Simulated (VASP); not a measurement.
Runs of VASP 6.6.1 on CdF2. The structure is cubic, space group Fm-3m (No. 225). Conventional cell: a = 5.365 Å, b = 5.365 Å, c = 5.365 Å, α = 90.00°, β = 90.00°, γ = 90.00°. Within 3.1 Å of Cd (site symmetry m-3m) lie 8 F at 2.32 Å. Within 3.1 Å of F (site symmetry -43m) lie 4 Cd at 2.32 Å and 6 F at 2.68 Å. 

```tsv
level	share of exact exchange	screening parameter	gap on the mesh (eV)	pressure (GPa)
PBE-based global hybrid with 30 % exact exchange	0.3	-	6.58	3.2
PBE-based global hybrid with 50 % exact exchange	0.5	-	(a)	0.4
PBE-based global hybrid with 35 % exact exchange	0.35	-	7.18	2.5
HSE06	0.25	0.2079 1/Å	(b)	4.2
```

Alike in all rows: task single point; potentials or basis VASP PAW PBE potentials, release 64 (Cd, F); no spin polarisation; cell as given; k mesh 4 × 4 × 4; cutoff (eV) 520; smearing gaussian 0.01 eV.

Problem. Fill in the values left out.

Solution. (a) 9.01; (b) 5.21.

Caveats: all runs use coarse meshes; the PAW data sets were made with another functional, which shifts forces and pressure a little.

A k mesh can miss the band edges, and the runs leave out spin-orbit coupling on Cd.

Timing: 4 timed runs behind this (inputs of 3 atoms) needed 10 to 14 min of wall time each, on one MPI rank of Intel Xeon Platinum 8259CL (Skylake/Cascade Lake). Among them: HSE06 single point, 11 min. Launch command: `mpirun -np 1 vasp_std > vasp.out`. The hosts were shared with other jobs.
